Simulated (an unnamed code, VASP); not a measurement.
## ZrC3: VASP beside the unnamed code

```
CELL_PARAMETERS angstrom
4.28591 0.00000 0.00000
-2.14296 3.71171 0.00000
0.00000 0.00000 5.85715
ATOMIC_POSITIONS crystal
Zr 0.33333 0.66667 0.25000
Zr 0.66667 0.33333 0.75000
C 0.00000 0.00000 0.25000
C 0.00000 0.00000 0.75000
C 0.33333 0.66667 0.63822
C 0.66667 0.33333 0.13822
C 0.33333 0.66667 0.86178
C 0.66667 0.33333 0.36178
```

Alike in both runs: functional PBE; k mesh 6 × 6 × 4; occupations gaussian, width 0.1 eV; no spin polarisation.

The unnamed code relaxed the structure, and its values are those at the end. VASP's run is a single point on that final structure, the one shown.

```csv
,VASP,unnamed code
version,VASP 6.6.1,unnamed code
potentials or method,"VASP PAW PBE potentials, release 64 (Zr_sv, C_h)","scalar-relativistic, plane waves, PAW"
plane-wave cutoff (eV),1300,420
valence electrons in the cell,48,48
```

|  | VASP | unnamed code | unnamed code less VASP |
| --- | --- | --- | --- |
| gap on the k mesh at the Fermi level (eV) | none | none | - |
| pressure (GPa) | 0.2 | 0.1 | -0.04 |
| rms of the force components (eV/Å) | 0.007 | 0.001 | -0.0057 |

A gap of «none» marks a metal or a gap that the smearing closes. With one functional, cell and mesh, what is left measures potentials, basis and numerics.

Run times:

|  | VASP | unnamed code |
| --- | --- | --- |
| wall time | not given | 26 s |
| run on | 1 core | 1 thread |
| processor | AMD EPYC 7R13 (Zen 3) | Intel Xeon 6975P-C (Granite Rapids) |
| launch command | `mpirun -np 1 vasp_std > vasp.out` | `dft run input.yaml --threads 1 --pin off --max-ram 2560MiB --backend cpu --events-out ev --progress --plain --runs-dir out` |

Each time is that of a single run on a host shared with other jobs, which can slow it. The unnamed code's time covers its whole relaxation, of 13 steps. The unnamed code was a development build.
